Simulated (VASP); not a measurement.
# TaN (Fm-3m) in VASP: a series of runs

TaN is run at these levels: LDA; tasks: single point.

Program: VASP 6.6.1. These are calculated values, not measurements. Logs are shortened: lines on timing, memory, paths and dates and some standing lists are left out, and cuts for length are marked.

## Step 1: The cell of the first run

Symmetry: Fm-3m, No. 225, cubic system. The conventional cell has a = 4.350 Å, b = 4.350 Å, c = 4.350 Å, α = 90.00°, β = 90.00°, γ = 90.00°. Ta (site symmetry m-3m) has 6 N at 2.17 Å within 2.9 Å. N (site symmetry m-3m) has 6 Ta at 2.17 Å within 2.9 Å.

## Step 2: Single point, LDA

The input, INCAR:

```
SYSTEM = TaN
PREC     = Accurate       ! precision mode
ENCUT    = 600            ! plane-wave cutoff, eV
EDIFF    = 1E-6           ! SCF threshold, eV
ISMEAR   = 0              ! smearing method
SIGMA    = 0.1            ! smearing width, eV
LREAL    = .FALSE.        ! projectors in reciprocal space
LASPH    = .TRUE.         ! aspherical terms in the spheres
NELM     = 120            ! most SCF steps
ALGO     = Normal         ! electronic algorithm
ISIF     = 2              ! what is computed and relaxed
LWAVE    = .FALSE.        ! write WAVECAR
LCHARG   = .TRUE.         ! write CHGCAR
LELF     = .TRUE.         ! ELF
LVHAR    = .TRUE.       
NBANDS   = 15             ! bands
GGA_COMPAT= .FALSE.
```

The input, KPOINTS:

```
Automatic mesh
0
G
  8 8 8
  0 0 0
```

The input, POSCAR:

```
TaN
1.0
    0.0000000000      2.1747615122      2.1747615122
    2.1747615122      0.0000000000      2.1747615122
    2.1747615122      2.1747615122      0.0000000000
Ta N
1 1
Direct
    0.0000000000      0.0000000000      0.0000000000
    0.5000000000      0.5000000000      0.5000000000
```

Potentials or basis: VASP PAW LDA potentials, release 64 (Ta_pv, N).

The run is started by

```
$ cat potpaw_LDA.64/Ta_pv/POTCAR potpaw_LDA.64/N/POTCAR > POTCAR
$ mpirun -np 1 vasp_std > vasp.out
```

OUTCAR:

```text
SYSTEM = TaN
   PREC = Accurate
   ENCUT = 600
   EDIFF = 1E-6
   ISMEAR = 0
   LREAL = .FALSE.
   LASPH = .TRUE.
   NELM = 120
   ISIF = 2

 ion  position               nearest neighbor table
   1  0.000  0.000  0.000-   2 2.17   2 2.17   2 2.17   2 2.17   2 2.17   2 2.17
   2  0.500  0.500  0.500-   1 2.17   1 2.17   1 2.17   1 2.17   1 2.17   1 2.17

  LATTYP: Found a face centered cubic cell.
 ALAT       =     4.3495230244

  Lattice vectors:

 A1 = (   0.0000000000,   2.1747615122,   2.1747615122)
 A2 = (   2.1747615122,   0.0000000000,   2.1747615122)
 A3 = (   2.1747615122,   2.1747615122,   0.0000000000)

Analysis of symmetry for initial positions (statically):
=====================================================================
 Subroutine PRICEL returns:
 Original cell was already a primitive cell.

 Routine SETGRP: Setting up the symmetry group for a
 face centered cubic supercell.

 Subroutine GETGRP returns: Found 48 space group operations
 (whereof 48 operations were pure point group operations)
 out of a pool of 48 trial point group operations.

The static configuration has the point symmetry O_h .

Analysis of symmetry for dynamics (positions and initial velocities):
=====================================================================
 Subroutine PRICEL returns:
 Original cell was already a primitive cell.

 Routine SETGRP: Setting up the symmetry group for a
 face centered cubic supercell.

 Subroutine GETGRP returns: Found 48 space group operations
 (whereof 48 operations were pure point group operations)
 out of a pool of 48 trial point group operations.

The dynamic configuration has the point symmetry O_h .

 Subroutine INISYM returns: Found 48 space group operations
 (whereof 48 operations are pure point group operations),
 and found     1 'primitive' translations

----------------------------------------------------------------------------------------

                                     Primitive cell

  volume of cell :      20.5715

  direct lattice vectors                    reciprocal lattice vectors
     0.000000000  2.174761512  2.174761512    -0.229910267  0.229910267  0.229910267
     2.174761512  0.000000000  2.174761512     0.229910267 -0.229910267  0.229910267
     2.174761512  2.174761512  0.000000000     0.229910267  0.229910267 -0.229910267

  length of vectors
     3.075577225  3.075577225  3.075577225     0.398216264  0.398216264  0.398216264

  position of ions in fractional coordinates (direct lattice)
     0.000000000  0.000000000  0.000000000
     0.500000000  0.500000000  0.500000000

  ion indices of the primitive-cell ions
   primitive index   ion index
                 1           1
                 2           2

----------------------------------------------------------------------------------------

 KPOINTS: Automatic mesh

Automatic generation of k-mesh.
 Grid dimensions read from file:
 generate k-points for:    8    8    8

 Generating k-lattice:

  Cartesian coordinates                     Fractional coordinates (reciprocal lattice)
    -0.028738783  0.028738783  0.028738783     0.125000000  0.000000000  0.000000000
     0.028738783 -0.028738783  0.028738783     0.000000000  0.125000000  0.000000000
     0.028738783  0.028738783 -0.028738783     0.000000000  0.000000000  0.125000000

  Length of vectors
     0.049777033  0.049777033  0.049777033

  Shift w.r.t. Gamma in fractional coordinates (k-lattice)
     0.000000000  0.000000000  0.000000000

 Subroutine IBZKPT returns following result:
 ===========================================

 Found     29 irreducible k-points:

 Following reciprocal coordinates:
            Coordinates               Weight
  0.000000  0.000000  0.000000      1.000000
  0.125000  0.000000  0.000000      8.000000
  0.250000  0.000000  0.000000      8.000000
  0.375000  0.000000  0.000000      8.000000
  0.500000  0.000000  0.000000      4.000000
  0.125000  0.125000  0.000000      6.000000
[... 16 lines left out ...]
  0.500000  0.250000  0.125000     48.000000
 -0.375000  0.250000  0.125000     24.000000
 [... further k-points ...]
   k-points           NKPTS =     29   k-points in BZ     NKDIM =     29   number of bands    NBANDS=     15
   number of dos      NEDOS =    301   number of ions     NIONS =      2
   total plane-waves  NPLWV =  21952
   dimension x,y,z NGX =    28 NGY =   28 NGZ =   28
   dimension x,y,z NGXF=    56 NGYF=   56 NGZF=   56
   ions per type =               1   1
   NGX,Y,Z   is equivalent  to a cutoff of  15.14, 15.14, 15.14 a.u.
   NGXF,Y,Z  is equivalent  to a cutoff of  30.27, 30.27, 30.27 a.u.
 SYSTEM =  TaN
   PREC   = accura    normal or accurate (medium, high low for compatibility)
   ISTART =      0    job   : 0-new  1-cont  2-samecut
   ICHARG =      2    charge: 1-file 2-atom 10-const
   ISPIN  =      1    spin polarized calculation?
   LNONCOLLINEAR =      F non collinear calculations
   LSORBIT =      F    spin-orbit coupling
   LASPH  =      T    aspherical Exc in radial PAW
   ENCUT  =  600.0 eV  44.10 Ry    6.64 a.u.   6.14  6.14  6.14*2*pi/ulx,y,z
   NELM   =    120;   NELMIN=  2; NELMDL= -5     # of ELM steps
   EDIFF  = 0.1E-05   stopping-criterion for ELM
   LREAL  =      F    real-space projection
   EDIFFG = 0.1E-04   stopping-criterion for IOM
   NSW    =      0    number of steps for IOM
   IBRION =     -1    ionic relax: 0-MD 1-quasi-New 2-CG
   NFREE  =      0    steps in history (QN), initial steepest desc. (CG)
   ISIF   =      2    stress and relaxation
   ISYM   =      2    0-nonsym 1-usesym 2-fastsym
   POTIM  = 0.5000    time-step for ionic-motion
   TEBEG  =    0.0;   TEEND  =   0.0 temperature during run
   PSTRESS=    0.0 pullay stress
   NELECT =      16.0000    total number of electrons
   NUPDOWN=      -1.0000    fix difference up-down
   EMIN   =  10.00;   EMAX   =-10.00  energy-range for DOS
   EFERMI =   0.00;   METHOD = LEGACY
   ISMEAR =     0;   SIGMA  =   0.10  broadening in eV -4-tet -1-fermi 0-gaus
   EFERMI_NEDOS =   21; number of points for ismear=-14 and -15
   IALGO  =     38    algorithm
   IMIX   =      4    mixing-type and parameters
     AMIX     =   0.40;   BMIX     =  1.00
     AMIX_MAG =   1.60;   BMIX_MAG =  1.00
  volume/ion in A,a.u.               =      10.29        69.41
  Fermi-wavevector in a.u.,A,eV,Ry     =   1.505543  2.845064 30.839781  2.266660
  Thomas-Fermi vector in A             =   2.616378
   LORBIT       =      0    0 simple, 1 ext, 2 COOP (PROOUT), +10 PAW based schemes
   GGA     = CA    functional components
   LHFCALC =     F    Hartree Fock is set to
   AEXX    =    0.0000 exact exchange contribution
   IVDW    =     0    specifies the selected vdW correction
   LEPSILON=     F    determine dielectric tensor
   LRPA    =     F    only Hartree local field effects (RPA)
 non-spin polarized calculation
 Gauss-broadening in eV      SIGMA  =   0.10
  energy-cutoff  :      600.00
  volume of cell :       20.57
 maximum number of plane-waves:       701
 NGX is ok and might be reduce to    28

 number of electron      16.0000001 magnetization

 Free energy of the ion-electron system (eV)
  ---------------------------------------------------
  ext. energy  EPLUGINS =         0.00000000
  ---------------------------------------------------
  free energy    TOTEN  =       -24.12565097 eV

  energy without entropy =      -24.12256951  energy(sigma->0) =      -24.12411024

 E-fermi :   9.8324     XC(G=0): -13.8406

 val. band max:        9.7918591678   @ k =   0.0000   0.0000   0.0000
 cond. band min:      10.0082072207   @ k =  -0.3750   0.2500   0.1250
 fundamental gap:      0.2163480529
 Fermi energy:         9.8324148272

 k-point     1 :       0.0000    0.0000    0.0000
  band No.  band energies     occupation
      1     -25.7066      2.00000
      2     -25.7066      2.00000
      3     -25.7066      2.00000
      4      -9.0939      2.00000
      5       5.9252      2.00000
      6       5.9252      2.00000
      7       5.9252      2.00000
      8       7.5587      2.00000
      9       7.5587      2.00000
     10       7.5587      2.00000
     11       9.7919      1.43373
     12       9.7919      1.43372
     13      11.8074      0.00000
     14      19.2779      0.00000
     15      21.2706      0.00000

 k-point     2 :       0.1250    0.0000    0.0000
  band No.  band energies     occupation
      1     -25.8628      2.00000
      2     -25.7205      2.00000
      3     -25.7205      2.00000
      4      -8.6903      2.00000
      5       4.3455      2.00000
      6       4.8083      2.00000
      7       4.8083      2.00000
      8       8.1088      2.00000
      9       8.1088      2.00000
     10       8.1836      2.00000
     11      11.2224      0.00000
     12      11.2224      0.00000
     13      12.7994      0.00000
     14      20.4402      0.00000
     15      21.2704      0.00000

 k-point     3 :       0.2500    0.0000    0.0000
  band No.  band energies     occupation
      1     -26.2217      2.00000
      2     -25.7538      2.00000
      3     -25.7538      2.00000
      4      -7.6512      2.00000
      5       2.0091      2.00000
      6       3.3155      2.00000
      7       3.3155      2.00000
      8       9.0162      2.00000
      9       9.3518      2.00000
     10       9.3518      2.00000
     11      13.8520      0.00000
     12      13.8520      0.00000
     13      14.5638      0.00000
     14      21.2668      0.00000
     15      22.5115      0.00000
[... 343 lines left out ...]
 k-point    23 :       0.5000    0.2500    0.1250
  band No.  band energies     occupation
      1     -26.4642      2.00000
      2     -26.0275      2.00000
      3     -25.8559      2.00000
      4      -6.7068      2.00000
      5       0.6710      2.00000
      6       2.5598      2.00000
      7       3.0467      2.00000
      8       8.5911      2.00000
      9      11.8022      0.00000
     10      12.0238      0.00000
     11      13.6567      0.00000
     12      16.2116      0.00000
     13      18.2980      0.00000
     14      20.8453      0.00000
     15      21.3246      0.00000

 k-point    24 :      -0.3750    0.2500    0.1250
  band No.  band energies     occupation
      1     -26.5396      2.00000
      2     -26.0520      2.00000
      3     -25.8855      2.00000
      4      -6.4662      2.00000
      5       0.4477      2.00000
      6       2.5706      2.00000
      7       2.5861      2.00000
      8      10.0082      0.01292
      9      10.4746      0.00000
     10      12.5230      0.00000
     11      15.2710      0.00000
     12      16.4107      0.00000
     13      18.5182      0.00000
     14      20.4199      0.00000
     15      21.2995      0.00000

 [... further k-points ...]

------------------------ aborting loop because EDIFF is reached ----------------------------------------

  FORCE on cell =-STRESS in cart. coord.  units (eV):
  Direction    XX          YY          ZZ          XY          YZ          ZX
  --------------------------------------------------------------------------------------
  -------------------------------------------------------------------------------------
  Total        0.2427827      0.2427827      0.2427827      0.0000000      0.0000000     -0.0000000
  in kB       18.9087739     18.9087739     18.9087739      0.0000000      0.0000000     -0.0000000
  external PRESSURE =      18.9087739 kB  Pullay stress =       0.0000000 kB

 VOLUME and BASIS-vectors are now :
 -----------------------------------------------------------------------------
  energy-cutoff  :      600.00
  volume of cell :       20.57
      direct lattice vectors                 reciprocal lattice vectors
     0.000000000  2.174761512  2.174761512    -0.229910267  0.229910267  0.229910267
     2.174761512  0.000000000  2.174761512     0.229910267 -0.229910267  0.229910267
     2.174761512  2.174761512  0.000000000     0.229910267  0.229910267 -0.229910267

 POSITION                                       TOTAL-FORCE (eV/Angst)
 -----------------------------------------------------------------------------------
      0.00000      0.00000      0.00000         0.000000      0.000000      0.000000
      2.17476      2.17476      2.17476         0.000000     -0.000000     -0.000000
 -----------------------------------------------------------------------------------
    total drift:                                0.000000      0.000000      0.000000

  FREE ENERGIE OF THE ION-ELECTRON SYSTEM (eV)
  ---------------------------------------------------
  free  energy   TOTEN  =       -24.1256509717 eV

  energy  without entropy=      -24.1225695071  energy(sigma->0) =      -24.12411024
```

Run time: 24 s. Hardware: 1 thread of Intel Xeon (Emerald Rapids), shared host; peak memory 0.15 GiB.

Results:

| Property | Result |
| --- | --- |
| Free energy | -24.1257 eV |
| Pressure | 1.9 GPa |
| Band gap on the k mesh | zero (bands 8 and 9 overlap by 4.21 eV) |

Caveat: spin-orbit coupling is left out, which moves the levels of the heavy elements.

(Part 1 of 2 ends here.)

The gap in the log of VASP goes by the Fermi energy; the results here count the filled bands.